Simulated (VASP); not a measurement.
# MoS2 in VASP: single point with PBEsol

Aim: the single point of MoS2 with PBEsol.

Everything below comes from runs of VASP 6.6.1. Logs are shortened: lines on timing, memory, paths and dates and some standing lists are left out, and cuts for length are marked.

**1. The cell of the first run**

The cell holds a slab with vacuum, 6 atoms: a = 3.185 Å, b = 3.185 Å, c = 21.671 Å, α = 90.00°, β = 90.00°, γ = 120.00°.

**2. Single point, PBEsol**

POSCAR

```
MoS2
1.0
    3.1845410000      0.0000000000      0.0000000000
   -1.5922705000      2.7578934054      0.0000000000
    0.0000000000      0.0000000000     21.6705350000
Mo S
2 4
Direct
    0.6666666667      0.3333333333      0.1488400000
    0.3333333333      0.6666666667      0.8511600000
    0.3333333333      0.6666666667      0.2203750000
    0.6666666667      0.3333333333      0.7796250000
    0.6666666667      0.3333333333      0.9227490000
    0.3333333333      0.6666666667      0.0772510000
```

INCAR.step1

```
ALGO = Normal ; EDIFF = 1E-6
ENCUT = 400 ; GGA = PS
GGA_COMPAT = False ; ISIF = 2
ISMEAR = -1 ; LASPH = True
LCHARG = True ; LMAXMIX = 4
LORBIT = 11 ; LREAL = False
LWAVE = False ; NBANDS = 35
NEDOS = 2001 ; NELM = 120
PREC = Accurate ; SIGMA = 0.15
```

KPOINTS.step1

```
k-points
0
Gamma
  8 8 1
```

INCAR.step2

```
ALGO = Normal ; EDIFF = 1E-6
ENCUT = 400 ; GGA = PS
GGA_COMPAT = False ; ICHARG = 11
ISIF = 2 ; ISMEAR = -5
LASPH = True ; LCHARG = False
LMAXMIX = 4 ; LORBIT = 11
LREAL = False ; LWAVE = False
NEDOS = 2001 ; NELM = 120
PREC = Accurate ; SIGMA = 0.15
```

KPOINTS.step2

```
k-points
0
Gamma
  12 12 1
```

Potentials or basis: VASP PAW PBE potentials, release 64 (Mo_sv, S).

Launch:

```sh
cat potpaw_PBE.64/Mo_sv/POTCAR potpaw_PBE.64/S/POTCAR > POTCAR
cp INCAR.step1 INCAR
cp KPOINTS.step1 KPOINTS
mpirun -np 1 vasp_std > vasp.out
cp INCAR.step2 INCAR
cp KPOINTS.step2 KPOINTS
mpirun -np 1 vasp_std > vasp.out
```

OUTCAR:

```text
EDIFF = 1E-6
   ENCUT = 400
   GGA = PS
   ICHARG = 11
   ISIF = 2
   ISMEAR = -5
   LASPH = True
   LORBIT = 11
   LREAL = False
   NELM = 120
   PREC = Accurate

 ion  position               nearest neighbor table
   1  0.667  0.333  0.149-   3 2.40   3 2.40   3 2.40   6 2.41   6 2.41   6 2.41
   2  0.333  0.667  0.851-   4 2.40   4 2.40   4 2.40   5 2.41   5 2.41   5 2.41
   3  0.333  0.667  0.220-   1 2.40   1 2.40   1 2.40
   4  0.667  0.333  0.780-   2 2.40   2 2.40   2 2.40
   5  0.667  0.333  0.923-   2 2.41   2 2.41   2 2.41
   6  0.333  0.667  0.077-   1 2.41   1 2.41   1 2.41

  LATTYP: Found a hexagonal cell.
 ALAT       =     3.1845410000
 C/A-ratio  =     6.8049163129

  Lattice vectors:

 A1 = (   3.1845410000,   0.0000000000,   0.0000000000)
 A2 = (  -1.5922705000,   2.7578934054,   0.0000000000)
 A3 = (   0.0000000000,   0.0000000000,  21.6705350000)

Analysis of symmetry for initial positions (statically):
=====================================================================
 Subroutine PRICEL returns:
 Original cell was already a primitive cell.

 Routine SETGRP: Setting up the symmetry group for a
 hexagonal supercell.

 Subroutine GETGRP returns: Found 12 space group operations
 (whereof 12 operations were pure point group operations)
 out of a pool of 24 trial point group operations.

The static configuration has the point symmetry D_3d.

Analysis of symmetry for dynamics (positions and initial velocities):
=====================================================================
 Subroutine PRICEL returns:
 Original cell was already a primitive cell.

 Routine SETGRP: Setting up the symmetry group for a
 hexagonal supercell.

 Subroutine GETGRP returns: Found 12 space group operations
 (whereof 12 operations were pure point group operations)
 out of a pool of 24 trial point group operations.

The dynamic configuration has the point symmetry D_3d.

 Subroutine INISYM returns: Found 12 space group operations
 (whereof 12 operations are pure point group operations),
 and found     1 'primitive' translations

----------------------------------------------------------------------------------------

                                     Primitive cell

[... 103 lines left out ...]
   TEBEG  =    0.0;   TEEND  =   0.0 temperature during run
   PSTRESS=    0.0 pullay stress
   NELECT =      52.0000    total number of electrons
   NUPDOWN=      -1.0000    fix difference up-down
   EMIN   =  10.00;   EMAX   =-10.00  energy-range for DOS
   EFERMI =   0.00;   METHOD = LEGACY
   ISMEAR =    -5;   SIGMA  =   0.15  broadening in eV -4-tet -1-fermi 0-gaus
   EFERMI_NEDOS =   21; number of points for ismear=-14 and -15
   IALGO  =     38    algorithm
   IMIX   =      4    mixing-type and parameters
     AMIX     =   0.40;   BMIX     =  1.00
     AMIX_MAG =   1.60;   BMIX_MAG =  1.00
  volume/ion in A,a.u.               =      31.72       214.06
  Fermi-wavevector in a.u.,A,eV,Ry     =   1.062294  2.007444 15.353739  1.128468
  Thomas-Fermi vector in A             =   2.197739
   LORBIT       =     11    0 simple, 1 ext, 2 COOP (PROOUT), +10 PAW based schemes
   GGA     = PS    functional components
   LHFCALC =     F    Hartree Fock is set to
   AEXX    =    0.0000 exact exchange contribution
   IVDW    =     0    specifies the selected vdW correction
   LEPSILON=     F    determine dielectric tensor
   LRPA    =     F    only Hartree local field effects (RPA)
 non-spin polarized calculation
 Fermi weights with tetrahedron method with Bloechl corrections
  energy-cutoff  :      400.00
  volume of cell :      190.32
 maximum number of plane-waves:      3482
 NGX is ok and might be reduce to    24

 number of electron      52.0000000 magnetization

 Free energy of the ion-electron system (eV)
  ---------------------------------------------------
  ext. energy  EPLUGINS =         0.00000000
  ---------------------------------------------------
  free energy    TOTEN  =       -46.83637761 eV

  energy without entropy =      -46.83637761  energy(sigma->0) =      -46.83637761

 E-fermi :   1.5701     XC(G=0):  -6.6776

 val. band max:        1.5690376225   @ k =   0.0000   0.0000   0.0000
 cond. band min:       2.8228602375   @ k =   0.3333   0.3333   0.0000
 fundamental gap:      1.2538226150
 Fermi energy:         1.5700696111

 k-point     1 :       0.0000    0.0000    0.0000
  band No.  band energies     occupation
      1     -59.5587      2.00000
      2     -59.5587      2.00000
      3     -33.7416      2.00000
      4     -33.7412      2.00000
      5     -33.5309      2.00000
      6     -33.5309      2.00000
[... 635 lines left out ...]
     30       4.4595      0.00000
     31       4.7679      0.00000

------------------------ aborting loop because EDIFF is reached ----------------------------------------

  FORCE on cell =-STRESS in cart. coord.  units (eV):
  Direction    XX          YY          ZZ          XY          YZ          ZX
  --------------------------------------------------------------------------------------
  -------------------------------------------------------------------------------------
  Total       -2.9682729     -2.9682729     -1.1188831     -0.0000000     -0.0000000     -0.0000000
  in kB      -24.9873647    -24.9873647     -9.4189250     -0.0000000     -0.0000000     -0.0000000
  external PRESSURE =     -19.7978848 kB  Pullay stress =       0.0000000 kB

 VOLUME and BASIS-vectors are now :
 -----------------------------------------------------------------------------
  energy-cutoff  :      400.00
  volume of cell :      190.32
      direct lattice vectors                 reciprocal lattice vectors
     3.184541000  0.000000000  0.000000000     0.314016996  0.181297797  0.000000000
    -1.592270500  2.757893405  0.000000000     0.000000000  0.362595595  0.000000000
     0.000000000  0.000000000 21.670535000     0.000000000  0.000000000  0.046145607

 POSITION                                       TOTAL-FORCE (eV/Angst)
 -----------------------------------------------------------------------------------
      1.59227      0.91930      3.22544        -0.000000      0.000000     -0.005523
     -0.00000      1.83860     18.44509         0.000000     -0.000000      0.005523
     -0.00000      1.83860      4.77564        -0.000000      0.000000     -0.128084
      1.59227      0.91930     16.89489        -0.000000      0.000000      0.128084
      1.59227      0.91930     19.99646        -0.000000      0.000000     -0.112230
     -0.00000      1.83860      1.67407        -0.000000     -0.000000      0.112230
 -----------------------------------------------------------------------------------
    total drift:                                0.000000     -0.000000      0.000000

  FREE ENERGIE OF THE ION-ELECTRON SYSTEM (eV)
  ---------------------------------------------------
  free  energy   TOTEN  =       -46.8363776116 eV

  energy  without entropy=      -46.8363776116  energy(sigma->0) =      -46.83637761

 total charge

# of ion       s       p       d       tot
------------------------------------------
    1        2.294   6.221   3.954  12.469
    2        2.294   6.221   3.954  12.469
    3        1.356   2.321   0.000   3.677
    4        1.356   2.321   0.000   3.677
    5        1.357   2.317   0.000   3.674
    6        1.357   2.317   0.000   3.674
--------------------------------------------------
tot         10.015  21.718   7.909  39.641
```

OUTCAR.step1:

```text
EDIFF = 1E-6
   ENCUT = 400
   GGA = PS
   ISIF = 2
   ISMEAR = -1
   LASPH = True
   LORBIT = 11
   LREAL = False
   NELM = 120
   PREC = Accurate

[... 602 lines left out ...]
  FREE ENERGIE OF THE ION-ELECTRON SYSTEM (eV)
  ---------------------------------------------------
  free  energy   TOTEN  =       -46.8365963023 eV

  energy  without entropy=      -46.8318530528  energy(sigma->0) =      -46.83422468

 total charge

# of ion       s       p       d       tot
------------------------------------------
    1        2.294   6.221   3.954  12.469
    2        2.294   6.221   3.954  12.469
    3        1.356   2.321   0.000   3.677
    4        1.356   2.321   0.000   3.677
    5        1.357   2.317   0.000   3.674
    6        1.357   2.317   0.000   3.674
--------------------------------------------------
tot         10.015  21.718   7.909  39.641
```

OSZICAR.step1:

```text
N       E                     dE             d eps       ncg     rms          rms(c)
DAV:   1     0.353388302710E+03    0.35339E+03   -0.25276E+04   852   0.106E+03
DAV:   2    -0.272077053055E+02   -0.38060E+03   -0.36909E+03   878   0.297E+02
DAV:   3    -0.492491199678E+02   -0.22041E+02   -0.21658E+02   864   0.643E+01
[... 14 lines left out ...]
DAV:  18    -0.468365464836E+02   -0.53715E-04   -0.33165E-06   675   0.915E-03    0.534E-03
DAV:  19    -0.468365873857E+02   -0.40902E-04   -0.13400E-06   589   0.457E-03    0.222E-03
DAV:  20    -0.468365932579E+02   -0.58722E-05   -0.21574E-07   511   0.185E-03    0.105E-03
DAV:  21    -0.468365957613E+02   -0.25034E-05   -0.99243E-08   467   0.119E-03    0.289E-04
DAV:  22    -0.468365963023E+02   -0.54101E-06   -0.29452E-08   452   0.431E-04
   1 F= -.46836596E+02 E0= -.46834225E+02  d E =-.474325E-02
```

Run time: 1.8 min. Hardware: 1 thread of Intel Xeon Platinum 8259CL at 2.50GHz (Skylake/Cascade Lake), shared host; peak memory 0.27 GiB.

What came out:

- Valence electrons inside the program's atomic spheres: Mo 12.47; S 3.68, 3.67 (each value once)

Levels at points of the mesh, in eV from the valence-band top:
```tsv
k point	band 24	band 25	band 26	band 27	band 28	band 29
(0.00, 0.00, 0.00)	-1.71	-0.50	0.00	2.39	2.40	2.43
(0.50, 0.00, 0.00)	-1.35	-1.04	-1.01	1.85	1.87	2.34
```

Caveat: there is no dipole correction, which matters where the two faces differ; the PAW data sets were made with another functional, which shifts forces and pressure a little.
